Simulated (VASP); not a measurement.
SrB2:

```
CELL_PARAMETERS angstrom
0.00000 3.59921 3.59921
3.59921 0.00000 3.59921
3.59921 3.59921 0.00000
ATOMIC_POSITIONS crystal
Sr 0.25000 0.25000 0.25000
Sr 0.00000 0.00000 0.00000
B 0.62500 0.62500 0.62500
B 0.12500 0.62500 0.62500
B 0.62500 0.12500 0.62500
B 0.62500 0.62500 0.12500
```

The cell was generated, and may not be a known phase.

- Program: VASP 6.6.1
- Task: relaxation of cell and atoms
- Functional: PBE
- Potentials or basis: VASP PAW PBE potentials, release 64 (Sr_sv, B)
- Cutoff: 500 eV
- k mesh: 4 × 4 × 4
- Occupations: gaussian, width 0.1 eV
- Spin: no spin polarisation

At the start: pressure -8.9 GPa; volume 15.54 Å³/atom.

**Question.** How do energy, volume and symmetry change on relaxing?

**Answer.** Over 3 steps the energy falls by 62.8 meV/atom and the volume is 13.56 Å³/atom (-12.8 %); space group Fd-3m (No. 227, to 0.1 Å) before and after.

The path:
```
step  energy change (eV)  largest force (eV/Å)  pressure (GPa)  volume (Å³)
   1              0.0000                0.0000           -8.93        93.25
   2             -0.3748                0.0000           -0.77        82.04
   3             -0.3765                0.0000           -0.03        81.34
```

Final structure:
```
Sr B
1.0
     0.00000    3.43889    3.43889
     3.43889    0.00000    3.43889
     3.43889    3.43889    0.00000
Sr B
2 4
Cartesian
  1.7194 1.7194 1.7194
  0.0000 0.0000 0.0000
  4.2986 4.2986 4.2986
  4.2986 2.5792 2.5792
  2.5792 4.2986 2.5792
  2.5792 2.5792 4.2986
```

Caveat: the k points lie up to 0.40 Å⁻¹ apart in the final cell, too coarse for converged energies and pressures of a metal.

Cost: the PBE cell relaxation behind this (6 atoms in its input) needed 76 s of wall time on one MPI rank of Intel Xeon 8259CL. Command: `mpirun -np 1 vasp_std > vasp.out`. The host was shared with other jobs, which can slow a run.
